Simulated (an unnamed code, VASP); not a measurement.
# Two plane-wave programs on TaN

```
Ta N
1.0
     3.35614    0.00000    0.00000
    -1.67807    2.50094    0.00000
     0.00000    0.00000    6.05163
Ta N
2 2
Direct
  0.33333 0.66667 0.03010
  0.66667 0.33333 0.53010
  0.33333 0.66667 0.35490
  0.66667 0.33333 0.85490
```

Change from the starting cell: strain +e along x and -e along y +0.0750, strain +e along z and -e/2 along x and y +0.0000.

Alike in both runs: task single point; functional PBEsol; k mesh 15 × 15 × 8; occupations gaussian, width 0.15 eV; no spin polarisation.

```csv
,VASP,unnamed code
version,VASP 6.6.1,unnamed code
potentials or method,"VASP PAW PBE potentials, release 64 (Ta_pv, N)","scalar-relativistic, plane waves, PAW"
plane-wave cutoff (eV),520,520
valence electrons in the cell,32,36
```

The unnamed code gave:

- gap on the k mesh at the Fermi level (eV): none
- pressure (GPa): 4.0
- traceless stress, the component that is largest in VASP (GPa): 20.86
- rms of the force components (eV/Å): 0.852

Task: Estimate VASP's values.

Result: gap on the k mesh at the Fermi level (eV): none; pressure (GPa): 4.9; traceless stress, the component that is largest in VASP (GPa): 20.82; rms of the force components (eV/Å): 0.876.

VASP's potentials were made for PBE, not for PBEsol, and the unnamed code warns of the same on its side. Atom by atom the forces differ by 0.027 eV/Å (rms over components). A gap of «none» marks a metal or a gap that the smearing closes. The functional is the same, so the differences come from potentials, cutoffs and numerics. VASP's potentials hold 32 valence electrons a cell and the unnamed code's 36, so a difference there can come from the potentials and not from the codes.

Spin-orbit coupling is off throughout.

How long it took:

|  | VASP | unnamed code |
| --- | --- | --- |
| wall time | not given | 43 s |
| run on | 1 core | 2 threads |
| processor | virtual AMD Turin | Arm Neoverse N1 |
| launch command | `mpirun -np 1 vasp_std > vasp.out` | `dft run input.yaml --threads 2 --pin off --max-ram 4096MiB --backend cpu --events-out ev --progress --plain --runs-dir out` |

Each time is that of a single run on a host shared with other jobs, which can slow it. A time includes anything else that the run computed. The unnamed code was a development build.
